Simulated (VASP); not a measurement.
# Ba4Sb2N (I4/mmm) in VASP: further runs

Ba4Sb2N is run at these levels: PBE, PBE+D4; tasks: relaxation of cell and atoms.

Everything below comes from runs of VASP 6.6.1. Logs are shortened: lines on timing, memory, paths and dates and some standing lists are left out, and cuts for length are marked.

## Step 1: The cell of the first run

The structure is tetragonal, space group I4/mmm (No. 139). The conventional cell has a = 5.153 Å, b = 5.153 Å, c = 18.076 Å, α = 90.00°, β = 90.00°, γ = 90.00°. Ba (site symmetry 4mm) has 1 N at 3.12 Å and 5 Sb at 3.45 to 3.70 Å and 4 Ba at 4.04 Å within 4.1 Å. Ba (site symmetry mmm) has 2 N at 2.58 Å within 3.4 Å. Within 3.4 Å of N (site symmetry 4/mmm) lie 6 Ba at 2.58 to 3.12 Å. Sb (site symmetry 4mm) has 9 Ba at 3.45 to 3.70 Å and 4 N at 4.40 Å within 4.5 Å.

## Step 2: Relaxation of cell and atoms, PBE

Contents of INCAR:

```
  ALGO = Normal
  EDIFF = 1E-6
  EDIFFG = -0.01
  ENCUT = 600
  GGA = PE
  IBRION = 2
  ISIF = 3
  ISMEAR = 0
  LASPH = True
  LCHARG = False
  LREAL = False
  LWAVE = False
  NELM = 80
  NSW = 60
  PREC = Accurate
  SIGMA = 0.1184
```

Contents of KPOINTS:

```
k-points
0
Gamma
  4 4 4
```

Contents of POSCAR:

```
Ba4Sb2N
1.0
    0.0000000000      5.1531250000      0.0000000000
    5.1531250000      0.0000000000      0.0000000000
    2.5765620000      2.5765620000     -9.0381130000
Ba N Sb
4 1 2
Direct
    0.3275100000      0.3275100000      0.3449800000
    0.6724900000      0.6724900000      0.6550200000
    0.5000000000      0.0000000000      0.0000000000
    0.0000000000      0.5000000000      0.0000000000
    0.5000000000      0.5000000000      0.0000000000
    0.1368000000      0.1368000000      0.7264000000
    0.8632000000      0.8632000000      0.2736000000
```

Potentials or basis: VASP PAW PBE potentials, release 64 (Ba_sv, N, Sb).

Run with:

```
$ cat potpaw_PBE.64/Ba_sv/POTCAR potpaw_PBE.64/N/POTCAR potpaw_PBE.64/Sb/POTCAR > POTCAR
$ mpirun -np 1 vasp_std > vasp.out
```

OUTCAR:

```text
EDIFF = 1E-6
   EDIFFG = -0.01
   ENCUT = 600
   GGA = PE
   IBRION = 2
   ISIF = 3
   ISMEAR = 0
   LASPH = True
   LREAL = False
   NELM = 80
   NSW = 60
   PREC = Accurate

 ion  position               nearest neighbor table
   1  0.328  0.328  0.345-   5 3.12   6 3.45   7 3.70   7 3.70   7 3.70   7 3.70   4 4.04   3 4.04
                             4 4.04   3 4.04   2 4.60   2 4.60   2 4.60   2 4.60
   2  0.672  0.672  0.655-   5 3.12   7 3.45   6 3.70   6 3.70   6 3.70   6 3.70   3 4.04   4 4.04
                             3 4.04   4 4.04   1 4.60   1 4.60   1 4.60   1 4.60
   3  0.500  0.000  0.000-   5 2.58   5 2.58   7 3.57   6 3.57   6 3.57   7 3.57   4 3.64   4 3.64
                             4 3.64   4 3.64   2 4.04   1 4.04   1 4.04   2 4.04
   4  0.000  0.500  0.000-   5 2.58   5 2.58   7 3.57   6 3.57   7 3.57   6 3.57   3 3.64   3 3.64
                             3 3.64   3 3.64   2 4.04   1 4.04   1 4.04   2 4.04
   5  0.500  0.500  0.000-   3 2.58   4 2.58   3 2.58   4 2.58   1 3.12   2 3.12
   6  0.137  0.137  0.726-   1 3.45   3 3.57   4 3.57   4 3.57   3 3.57   2 3.70   2 3.70   2 3.70
                             2 3.70
   7  0.863  0.863  0.274-   2 3.45   3 3.57   4 3.57   4 3.57   3 3.57   1 3.70   1 3.70   1 3.70
                             1 3.70

  LATTYP: Found a body centered tetragonal cell.
 ALAT       =     5.1531250000
 C/A-ratio  =     3.5078182656

  Lattice vectors:

 A1 = (  -2.5765620000,   2.5765630000,   9.0381130000)
 A2 = (   2.5765630000,  -2.5765620000,   9.0381130000)
 A3 = (   2.5765620000,   2.5765620000,  -9.0381130000)

Analysis of symmetry for initial positions (statically):
=====================================================================
 Subroutine PRICEL returns:
 Original cell was already a primitive cell.

 Routine SETGRP: Setting up the symmetry group for a
 body centered tetragonal supercell.

 Subroutine GETGRP returns: Found 16 space group operations
 (whereof 16 operations were pure point group operations)
 out of a pool of 16 trial point group operations.

The static configuration has the point symmetry D_4h.

Analysis of symmetry for dynamics (positions and initial velocities):
=====================================================================
 Subroutine PRICEL returns:
 Original cell was already a primitive cell.

 Routine SETGRP: Setting up the symmetry group for a
 body centered tetragonal supercell.

 Subroutine GETGRP returns: Found 16 space group operations
 (whereof 16 operations were pure point group operations)
 out of a pool of 16 trial point group operations.

The dynamic configuration has the point symmetry D_4h.

 Subroutine INISYM returns: Found 16 space group operations
 (whereof 16 operations are pure point group operations),
 and found     1 'primitive' translations

[... 96 lines left out ...]
   IBRION =      2    ionic relax: 0-MD 1-quasi-New 2-CG
   NFREE  =      1    steps in history (QN), initial steepest desc. (CG)
   ISIF   =      3    stress and relaxation
   ISYM   =      2    0-nonsym 1-usesym 2-fastsym
   POTIM  = 0.5000    time-step for ionic-motion
   TEBEG  =    0.0;   TEEND  =   0.0 temperature during run
   PSTRESS=    0.0 pullay stress
   NELECT =      55.0000    total number of electrons
   NUPDOWN=      -1.0000    fix difference up-down
   EMIN   =  10.00;   EMAX   =-10.00  energy-range for DOS
   EFERMI =   0.00;   METHOD = LEGACY
   ISMEAR =     0;   SIGMA  =   0.12  broadening in eV -4-tet -1-fermi 0-gaus
   EFERMI_NEDOS =   21; number of points for ismear=-14 and -15
   IALGO  =     38    algorithm
   IMIX   =      4    mixing-type and parameters
     AMIX     =   0.40;   BMIX     =  1.00
     AMIX_MAG =   1.60;   BMIX_MAG =  1.00
  volume/ion in A,a.u.               =      34.29       231.38
  Fermi-wavevector in a.u.,A,eV,Ry     =   1.001819  1.893164 13.655375  1.003642
  Thomas-Fermi vector in A             =   2.134266
   LORBIT       =      0    0 simple, 1 ext, 2 COOP (PROOUT), +10 PAW based schemes
   GGA     = PE    functional components
   LHFCALC =     F    Hartree Fock is set to
   AEXX    =    0.0000 exact exchange contribution
   IVDW    =     0    specifies the selected vdW correction
   LEPSILON=     F    determine dielectric tensor
   LRPA    =     F    only Hartree local field effects (RPA)
 conjugate gradient relaxation of ions
 non-spin polarized calculation
 Gauss-broadening in eV      SIGMA  =   0.12
  energy-cutoff  :      600.00
  volume of cell :      240.00
 maximum number of plane-waves:      8038
 NGX is ok and might be reduce to    42

--------------------------------------- Ionic step        1  -------------------------------------------

 number of electron      54.9999999 magnetization

 Free energy of the ion-electron system (eV)
  ---------------------------------------------------
  ext. energy  EPLUGINS =         0.00000000
  ---------------------------------------------------
  free energy    TOTEN  =       -29.70680998 eV

  energy without entropy =      -29.67958705  energy(sigma->0) =      -29.69319852

 E-fermi :   3.1611     XC(G=0):  -8.8817

 val. band max:        3.1396481190   @ k =   0.5000   0.0000   0.2500
 cond. band min:       3.1953681223   @ k =   0.0000   0.0000   0.0000
 fundamental gap:      0.0557200034
 Fermi energy:         3.1611119180

 k-point     1 :       0.0000    0.0000    0.0000
  band No.  band energies     occupation
      1     -24.4982      2.00000
      2     -24.4738      2.00000
      3     -23.9333      2.00000
      4     -23.6071      2.00000
      5     -10.0199      2.00000
      6      -9.9688      2.00000
[... 573 lines left out ...]
  FREE ENERGIE OF THE ION-ELECTRON SYSTEM (eV)
  ---------------------------------------------------
  free  energy   TOTEN  =       -29.9661477932 eV

  energy  without entropy=      -29.9316880278  energy(sigma->0) =      -29.94891791

[... ionic steps 4 to 7 ...]

--------------------------------------- Ionic step        8  -------------------------------------------

 number of electron      55.0000001 magnetization

------------------------ aborting loop because EDIFF is reached ----------------------------------------
[... 77 lines left out ...]
--------------------------------------- Ionic step       10  -------------------------------------------

 number of electron      55.0000000 magnetization

 Free energy of the ion-electron system (eV)
  ---------------------------------------------------
  ext. energy  EPLUGINS =         0.00000000
  ---------------------------------------------------
  free energy    TOTEN  =       -29.97859869 eV

  energy without entropy =      -29.94169061  energy(sigma->0) =      -29.96014465

 E-fermi :   2.5205     XC(G=0):  -8.5093

 val. band max:        2.4686615098   @ k =   0.5000   0.0000   0.2500
 cond. band min:       2.5623972678   @ k =  -0.2500   0.0000   0.2500
 fundamental gap:      0.0937357580
 Fermi energy:         2.5205461985

 k-point     1 :       0.0000    0.0000    0.0000
  band No.  band energies     occupation
      1     -25.2374      2.00000
      2     -25.2248      2.00000
      3     -24.5791      2.00000
      4     -24.3612      2.00000
      5     -10.6071      2.00000
      6     -10.5610      2.00000
[... 491 lines left out ...]
  FREE ENERGIE OF THE ION-ELECTRON SYSTEM (eV)
  ---------------------------------------------------
  free  energy   TOTEN  =       -29.9785986930 eV

  energy  without entropy=      -29.9416906056  energy(sigma->0) =      -29.96014465

 reached required accuracy - stopping structural energy minimisation
```

OSZICAR:

```text
N       E                     dE             d eps       ncg     rms          rms(c)
DAV:   1     0.481285862917E+03    0.48129E+03   -0.24705E+04   858   0.158E+03
DAV:   2     0.107564552176E+02   -0.47053E+03   -0.46344E+03  1256   0.296E+02
DAV:   3    -0.350033791212E+02   -0.45760E+02   -0.45274E+02  1138   0.982E+01
[... 103 lines left out ...]
       N       E                     dE             d eps       ncg     rms          rms(c)
DAV:   1    -0.299786688366E+02   -0.84877E-04   -0.79544E-03   874   0.397E-01    0.489E-02
DAV:   2    -0.299786884494E+02   -0.19613E-04   -0.44406E-04  1119   0.927E-02    0.711E-02
DAV:   3    -0.299786150964E+02    0.73353E-04   -0.26380E-04  1116   0.482E-02    0.237E-02
DAV:   4    -0.299785983560E+02    0.16740E-04   -0.52797E-05  1007   0.334E-02    0.565E-03
DAV:   5    -0.299785986930E+02   -0.33700E-06   -0.62563E-06  1012   0.908E-03
  10 F= -.29978599E+02 E0= -.29960145E+02  d E =-.962078E-03
```

Wall time 8.7 min (1 thread of Intel Xeon 6975P-C (Granite Rapids), shared host); peak memory 0.48 GiB.

What came out:

| Property | Result |
| --- | --- |
| Free energy | -29.9786 eV |
| Relaxed volume | 37.60 Å³/atom |
| Relaxed cell | a = 5.337 Å, b = 5.337 Å, c = 9.982 Å, α = 74.49°, β = 74.49°, γ = 90.00° |
| Space group after relaxing (to 0.1 Å) | I4/mmm (No. 139) |
| Energy gained by relaxing | 38.8 meV/atom |
| Ionic steps | 10 |
| Pressure after relaxing | 0.0 GPa |
| Largest force after relaxing | 0.009 eV/Å |
| Band gap on the k mesh | zero (an odd number of electrons rules out a gap without spin polarisation) |

Forces on the atoms (eV/Å):
```
Ba   0.000  0.000  0.004
Ba   0.000  0.000 -0.004
Ba   0.000  0.000  0.000
Ba   0.000  0.000  0.000
N    0.000  0.000  0.000
Sb   0.000  0.000 -0.009
Sb   0.000  0.000  0.009
```

The path:
| step | energy change (eV) | largest force (eV/Å) | pressure (GPa) | volume (Å³) |
| --- | --- | --- | --- | --- |
| 1 | 0.0000 | 0.2041 | 3.80 | 240.00 |
| 2 | -0.2463 | 0.1798 | -0.72 | 269.38 |
| 3 | -0.2593 | 0.1721 | -0.01 | 263.40 |
| 4 | -0.2593 | 0.1728 | -0.07 | 263.88 |
| 5 | -0.2626 | 0.1524 | -0.06 | 263.84 |
| 6 | -0.2692 | 0.0905 | -0.05 | 263.73 |
| 7 | -0.2672 | 0.0777 | 0.02 | 263.48 |
| 8 | -0.2708 | 0.0404 | -0.02 | 263.63 |
| 9 | -0.2718 | 0.0117 | 0.03 | 263.28 |
| 10 | -0.2718 | 0.0093 | 0.04 | 263.22 |

Final structure:
```yaml
crystal:
  lattice:
    - [0.00000, 5.33720, 0.00000]
    - [5.33720, 0.00000, 0.00000]
    - [2.66860, 2.66860, -9.24056]
  atoms:
    - { symbol: Ba, position: [0.33104, 0.33104, 0.33793] }
    - { symbol: Ba, position: [0.66896, 0.66896, 0.66207] }
    - { symbol: Ba, position: [0.50000, 0.00000, 0.00000] }
    - { symbol: Ba, position: [0.00000, 0.50000, 0.00000] }
    - { symbol: N, position: [0.50000, 0.50000, 0.00000] }
    - { symbol: Sb, position: [0.13820, 0.13820, 0.72361] }
    - { symbol: Sb, position: [0.86181, 0.86181, 0.27639] }
```

Levels at points of the mesh, in eV from the Fermi level:
| k point | band 25 | band 26 | band 27 | band 28 | band 29 | band 30 | band 31 | band 32 |
| --- | --- | --- | --- | --- | --- | --- | --- | --- |
| (0.00, 0.00, 0.00) | 0.05 | 0.21 | 0.34 | 0.34 | 1.38 | 1.48 | 1.59 | 1.90 |
| (0.50, 0.00, 0.00) | -0.70 | -0.48 | -0.47 | -0.05 | 2.11 | 2.19 | 2.79 | 3.11 |
| (0.50, 0.50, 0.00) | -0.64 | -0.48 | -0.35 | -0.34 | 1.57 | 1.90 | 2.95 | 2.99 |
| (0.00, 0.00, 0.50) | 0.14 | 0.14 | 0.27 | 0.27 | 0.94 | 1.52 | 1.56 | 2.37 |

Caveat: spin-orbit coupling is left out, which moves the levels of the heavy elements; an odd number of electrons without spin polarisation forces a metal; a magnetic or distorted state may lie lower.

[end of part 1 of 2]

The gap in the log of VASP goes by the Fermi energy; the results here count the filled bands.